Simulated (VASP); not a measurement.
PbS:

```
Pb S
1.0
     2.07995   -5.99130    0.00000
     2.07995    5.99130    0.00000
     0.00000    0.00000    4.27932
Pb S
2 2
Direct
  0.86944 0.13056 0.75000
  0.13056 0.86944 0.25000
  0.64520 0.35480 0.75000
  0.35480 0.64520 0.25000
```

Base run:

| Property | Result |
| --- | --- |
| Program | VASP 6.6.1 |
| Functional | r2SCAN |
| Potentials or basis | VASP PAW PBE potentials, release 64 (Pb_d, S) |
| Cutoff | 550 eV |
| k mesh | 4 × 4 × 4 |
| Occupations | gaussian, width 0.01 eV |
| Spin | no spin polarisation |

Its results: band gap on the k mesh 1.55 eV (least direct gap 1.94 eV); pressure -0.1 GPa; largest force 0.059 eV/Å.

Task: The run is repeated on the same cell with these changes: functional from r2SCAN to LDA; potentials or basis from VASP PAW PBE potentials, release 64 (Pb_d, S) to VASP PAW LDA potentials, release 64 (Pb_d, S); cutoff from 550 eV to 500 eV. What comes out?

Result: Band gap on the k mesh 1.15 eV (least direct gap 1.50 eV); pressure -3.6 GPa; largest force 0.105 eV/Å.

Caveats: spin-orbit coupling is left out, which moves the levels of the heavy elements; the PAW data sets were made with another functional, which shifts forces and pressure a little (at least some runs); the cell stands under tension (at least some runs).

A k mesh can miss the band edges.

Wall time of the runs with 4 atoms in the input: LDA single point, 42 s; r2SCAN single point, 4.1 min. They ran on one MPI rank of AMD EPYC 9R45 (Zen 5). Launch command: `mpirun -np 1 vasp_std > vasp.out`. The times give a sense of scale, and aren't a controlled comparison. The hosts were shared, so the times are rough.
